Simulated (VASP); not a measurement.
# AlRu (Pm-3m) in VASP: single point with r2SCAN

Aim: the single point of AlRu with r2SCAN.

Everything below comes from runs of VASP 6.6.1. Logs are shortened: lines on timing, memory, paths and dates and some standing lists are left out, and cuts for length are marked.

## Step 1: The cell of the first run

Symmetry: Pm-3m, No. 221, cubic system. The conventional cell has a = 2.976 Å, b = 2.976 Å, c = 2.976 Å, α = 90.00°, β = 90.00°, γ = 90.00°. Within 3.4 Å of Al (site symmetry m-3m) lie 8 Ru at 2.58 Å and 6 Al at 2.98 Å. Within 3.4 Å of Ru (site symmetry m-3m) lie 8 Al at 2.58 Å and 6 Ru at 2.98 Å.

## Step 2: Single point, r2SCAN

The input, POSCAR:

```
AlRu
1.0
    2.9762217273      0.0000000000      0.0000000000
    0.0000000000      2.9762217273      0.0000000000
    0.0000000000      0.0000000000      2.9762217273
Al Ru
1 1
Direct
    0.0000000000      0.0000000000      0.0000000000
    0.5000000000      0.5000000000      0.5000000000
```

The input, INCAR.step1:

```
PREC = Accurate ; ENCUT = 550
ISMEAR = 0 ; SIGMA = 0.1
LREAL = False ; LASPH = True
NELM = 120 ; NBANDS = 16
GGA = PE ; ALGO = Normal
EDIFF = 1E-5 ; LWAVE = True
LCHARG = False ; GGA_COMPAT = False
```

The input, INCAR.step2:

```
PREC = Accurate ; ENCUT = 550
EDIFF = 1E-6 ; ISMEAR = 0
SIGMA = 0.1 ; LREAL = False
LASPH = True ; NELM = 120
ALGO = Normal ; ISIF = 2
LWAVE = False ; LCHARG = False
METAGGA = R2SCAN ; LMIXTAU = True
NBANDS = 16 ; ISTART = 1
GGA_COMPAT = False
```

The input, KPOINTS:

```
regular mesh
0
Gamma
  14 14 14
```

Potentials or basis: VASP PAW PBE potentials, release 64 (Al, Ru_pv).

Started as:

```
cat potpaw_PBE.64/Al/POTCAR potpaw_PBE.64/Ru_pv/POTCAR > POTCAR
cp INCAR.step1 INCAR
mpirun -np 1 vasp_std > vasp.out
cp INCAR.step2 INCAR
mpirun -np 1 vasp_std > vasp.out
```

OUTCAR:

```text
PREC = Accurate
   ENCUT = 550
   EDIFF = 1E-6
   ISMEAR = 0
   LREAL = False
   LASPH = True
   NELM = 120
   ISIF = 2
   METAGGA = R2SCAN
   ISTART = 1

 ion  position               nearest neighbor table
   1  0.000  0.000  0.000-   2 2.58   2 2.58   2 2.58   2 2.58   2 2.58   2 2.58   2 2.58   2 2.58

   2  0.500  0.500  0.500-   1 2.58   1 2.58   1 2.58   1 2.58   1 2.58   1 2.58   1 2.58   1 2.58

  LATTYP: Found a simple cubic cell.
 ALAT       =     2.9762217273

  Lattice vectors:

 A1 = (   2.9762217273,   0.0000000000,   0.0000000000)
 A2 = (   0.0000000000,   2.9762217273,   0.0000000000)
 A3 = (   0.0000000000,   0.0000000000,   2.9762217273)

Analysis of symmetry for initial positions (statically):
=====================================================================
 Subroutine PRICEL returns:
 Original cell was already a primitive cell.

 Routine SETGRP: Setting up the symmetry group for a
 simple cubic supercell.

 Subroutine GETGRP returns: Found 48 space group operations
 (whereof 48 operations were pure point group operations)
 out of a pool of 48 trial point group operations.

The static configuration has the point symmetry O_h .

Analysis of symmetry for dynamics (positions and initial velocities):
=====================================================================
 Subroutine PRICEL returns:
 Original cell was already a primitive cell.

 Routine SETGRP: Setting up the symmetry group for a
 simple cubic supercell.

 Subroutine GETGRP returns: Found 48 space group operations
 (whereof 48 operations were pure point group operations)
 out of a pool of 48 trial point group operations.

The dynamic configuration has the point symmetry O_h .

 Subroutine INISYM returns: Found 48 space group operations
 (whereof 48 operations are pure point group operations),
 and found     1 'primitive' translations

----------------------------------------------------------------------------------------

                                     Primitive cell

  volume of cell :      26.3631

  direct lattice vectors                    reciprocal lattice vectors
     2.976221727  0.000000000  0.000000000     0.335996472  0.000000000  0.000000000
     0.000000000  2.976221727  0.000000000     0.000000000  0.335996472  0.000000000
     0.000000000  0.000000000  2.976221727     0.000000000  0.000000000  0.335996472

  length of vectors
     2.976221727  2.976221727  2.976221727     0.335996472  0.335996472  0.335996472

[... 80 lines left out ...]
   EDIFF  = 0.1E-05   stopping-criterion for ELM
   LREAL  =      F    real-space projection
   EDIFFG = 0.1E-04   stopping-criterion for IOM
   NSW    =      0    number of steps for IOM
   IBRION =     -1    ionic relax: 0-MD 1-quasi-New 2-CG
   NFREE  =      0    steps in history (QN), initial steepest desc. (CG)
   ISIF   =      2    stress and relaxation
   ISYM   =      2    0-nonsym 1-usesym 2-fastsym
   POTIM  = 0.5000    time-step for ionic-motion
   TEBEG  =    0.0;   TEEND  =   0.0 temperature during run
   PSTRESS=    0.0 pullay stress
   NELECT =      17.0000    total number of electrons
   NUPDOWN=      -1.0000    fix difference up-down
   EMIN   =  10.00;   EMAX   =-10.00  energy-range for DOS
   EFERMI =   0.00;   METHOD = LEGACY
   ISMEAR =     0;   SIGMA  =   0.10  broadening in eV -4-tet -1-fermi 0-gaus
   EFERMI_NEDOS =   21; number of points for ismear=-14 and -15
   IALGO  =     38    algorithm
   IMIX   =      4    mixing-type and parameters
     AMIX     =   0.40;   BMIX     =  1.00
     AMIX_MAG =   1.60;   BMIX_MAG =  1.00
  volume/ion in A,a.u.               =      13.18        88.95
  Fermi-wavevector in a.u.,A,eV,Ry     =   1.414357  2.672748 27.217190  2.000407
  Thomas-Fermi vector in A             =   2.535908
   LORBIT       =      0    0 simple, 1 ext, 2 COOP (PROOUT), +10 PAW based schemes
   METAGGA = R2SCAN    functional components
   LHFCALC =     F    Hartree Fock is set to
   AEXX    =    0.0000 exact exchange contribution
   IVDW    =     0    specifies the selected vdW correction
   LEPSILON=     F    determine dielectric tensor
   LRPA    =     F    only Hartree local field effects (RPA)
 non-spin polarized calculation
 Gauss-broadening in eV      SIGMA  =   0.10
  energy-cutoff  :      550.00
  volume of cell :       26.36
 maximum number of plane-waves:       804
 NGX is ok and might be reduce to    24

 number of electron      16.9999996 magnetization

 Free energy of the ion-electron system (eV)
  ---------------------------------------------------
  ext. energy  EPLUGINS =         0.00000000
  ---------------------------------------------------
  free energy    TOTEN  =       -33.60693422 eV

  energy without entropy =      -33.59740830  energy(sigma->0) =      -33.60217126

 E-fermi :  10.7899     XC(G=0): -13.7027

 val. band max:       10.7885660219   @ k =   0.5000   0.3571   0.2857
 cond. band min:      10.8107871156   @ k =   0.0714   0.0714   0.0000
 fundamental gap:      0.0222210937
 Fermi energy:        10.7898582512

 k-point     1 :       0.0000    0.0000    0.0000
  band No.  band energies     occupation
      1     -32.2881      2.00000
      2     -32.2881      2.00000
      3     -32.2881      2.00000
      4       0.5214      2.00000
      5       7.0191      2.00000
      6       7.0191      2.00000
[... 433 lines left out ...]
      3     -32.2625      2.00000
      4       3.5743      2.00000
      5       6.6171      2.00000
      6       8.1188      2.00000
[... 8 lines left out ...]
     15      24.3446      0.00000
     16      26.1406      0.00000

 [... further k-points ...]

------------------------ aborting loop because EDIFF is reached ----------------------------------------

  FORCE on cell =-STRESS in cart. coord.  units (eV):
  Direction    XX          YY          ZZ          XY          YZ          ZX
  --------------------------------------------------------------------------------------
  -------------------------------------------------------------------------------------
  Total        0.2601747      0.2601747      0.2601747     -0.0000000      0.0000000     -0.0000000
  in kB       15.8117426     15.8117426     15.8117426     -0.0000000      0.0000000     -0.0000000
  external PRESSURE =      15.8117426 kB  Pullay stress =       0.0000000 kB

 VOLUME and BASIS-vectors are now :
 -----------------------------------------------------------------------------
  energy-cutoff  :      550.00
  volume of cell :       26.36
      direct lattice vectors                 reciprocal lattice vectors
     2.976221727  0.000000000  0.000000000     0.335996472  0.000000000  0.000000000
     0.000000000  2.976221727  0.000000000     0.000000000  0.335996472  0.000000000
     0.000000000  0.000000000  2.976221727     0.000000000  0.000000000  0.335996472

 POSITION                                       TOTAL-FORCE (eV/Angst)
 -----------------------------------------------------------------------------------
      0.00000      0.00000      0.00000         0.000000      0.000000      0.000000
      1.48811      1.48811      1.48811         0.000000      0.000000      0.000000
 -----------------------------------------------------------------------------------
    total drift:                                0.000000     -0.000000     -0.000000

  FREE ENERGIE OF THE ION-ELECTRON SYSTEM (eV)
  ---------------------------------------------------
  free  energy   TOTEN  =       -33.6069342245 eV

  energy  without entropy=      -33.5974083037  energy(sigma->0) =      -33.60217126
```

OSZICAR.step1:

```text
N       E                     dE             d eps       ncg     rms          rms(c)
DAV:   1     0.122981241902E+03    0.12298E+03   -0.93543E+03  3912   0.103E+03
DAV:   2    -0.128516708299E+02   -0.13583E+03   -0.12967E+03  4504   0.302E+02
DAV:   3    -0.149086676674E+02   -0.20570E+01   -0.20504E+01  5072   0.385E+01
DAV:   4    -0.149232859040E+02   -0.14618E-01   -0.14606E-01  4696   0.343E+00
DAV:   5    -0.149234724040E+02   -0.18650E-03   -0.18643E-03  4768   0.374E-01    0.127E+01
DAV:   6    -0.143307671878E+02    0.59271E+00   -0.22826E+00  4128   0.165E+01    0.241E+00
DAV:   7    -0.142595803482E+02    0.71187E-01   -0.17644E-01  4184   0.476E+00    0.216E+00
DAV:   8    -0.142443929294E+02    0.15187E-01   -0.16946E-02  4560   0.105E+00    0.195E-01
DAV:   9    -0.142442319772E+02    0.16095E-03   -0.29002E-04  4752   0.145E-01    0.129E-01
DAV:  10    -0.142442273731E+02    0.46040E-05   -0.23476E-05  4208   0.533E-02
   1 F= -.14244227E+02 E0= -.14239494E+02  d E =-.946701E-02
```

It took 77 s on 1 thread of Intel Xeon (Emerald Rapids), shared host; peak memory 0.18 GiB.

What came out:

```yaml
Free_energy: -33.6069 eV
Pressure: 1.6 GPa
Band_gap_on_the_k_mesh: zero (an odd number of electrons rules out a gap without spin polarisation)
```

Levels at points of the mesh, in eV from the Fermi level:
```csv
k point,band 6,band 7,band 8,band 9,band 10,band 11,band 12,band 13
"(0.00, 0.00, 0.00)",-3.77,0.17,0.17,0.17,6.59,6.59,6.59,10.38
"(0.50, 0.00, 0.00)",-2.87,-1.73,-1.73,0.44,2.57,7.73,10.38,11.69
"(0.50, 0.50, 0.00)",-1.49,-1.49,-1.28,-1.28,1.76,5.76,6.92,10.38
"(0.50, 0.50, 0.50)",-5.01,1.86,1.86,3.29,4.36,4.36,4.36,9.12
```

Caveat: the PAW data sets were made with another functional, which shifts forces and pressure a little.

The gap in the log of VASP goes by the Fermi energy; the results here count the filled bands.